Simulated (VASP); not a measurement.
Wanted: the native input for a VASP 6.6.1 run.

```yaml
Task: single point
Functional: PBEsol
Potentials_or_basis: VASP PAW PBE potentials, release 64 (Pb_d, S)
Cutoff: 500 eV
k_mesh: 6 × 6 × 6
Occupations: fermi-dirac, width 0.03 eV
Spin: no spin polarisation
Dipole_correction: no
Further_INCAR_settings: ALGO = Normal; EDIFF = 1e-06; NBANDS = 20
```

The structure of PbS2 lies in POSCAR:

```
PbS2
1.0
    0.0000000000      3.3282497639      3.3282497639
    3.3282497639      0.0000000000      3.3282497639
    3.3282497639      3.3282497639      0.0000000000
Pb S
1 2
Direct
    0.0000000000      0.0000000000      0.0000000000
    0.7500000000      0.7500000000      0.7500000000
    0.2500000000      0.2500000000      0.2500000000
```

The input as run:

INCAR

```
SYSTEM = PbS2
ALGO = Normal
EDIFF = 1E-6
ENCUT = 500
GGA = PS
GGA_COMPAT = .FALSE.
ISIF = 2
ISMEAR = -1
LASPH = .TRUE.
LCHARG = .TRUE.
LELF = .TRUE.
LREAL = .FALSE.
LVHAR = .TRUE.
LWAVE = .FALSE.
NBANDS = 20
NELM = 120
PREC = Accurate
SIGMA = 0.03
```

KPOINTS

```
k-points
0
G
  6 6 6
  0 0 0
```

Potentials or basis: VASP PAW PBE potentials, release 64 (Pb_d, S).

Launch:

```sh
$ cat potpaw_PBE.64/Pb_d/POTCAR potpaw_PBE.64/S/POTCAR > POTCAR
$ mpirun -np 1 vasp_std > vasp.out
```

It gave:

```yaml
Pressure: 0.0 GPa
Band_gap_on_the_k_mesh: zero (bands 13 and 14 overlap by 1.39 eV)
```

Caveat: the PAW data sets were made with another functional, which shifts forces and pressure a little; spin-orbit coupling is left out, which moves the levels of the heavy elements.

Wall time 23 s on 1 thread of Intel Xeon 8481C, on a shared host, peak memory 0.2 GiB.
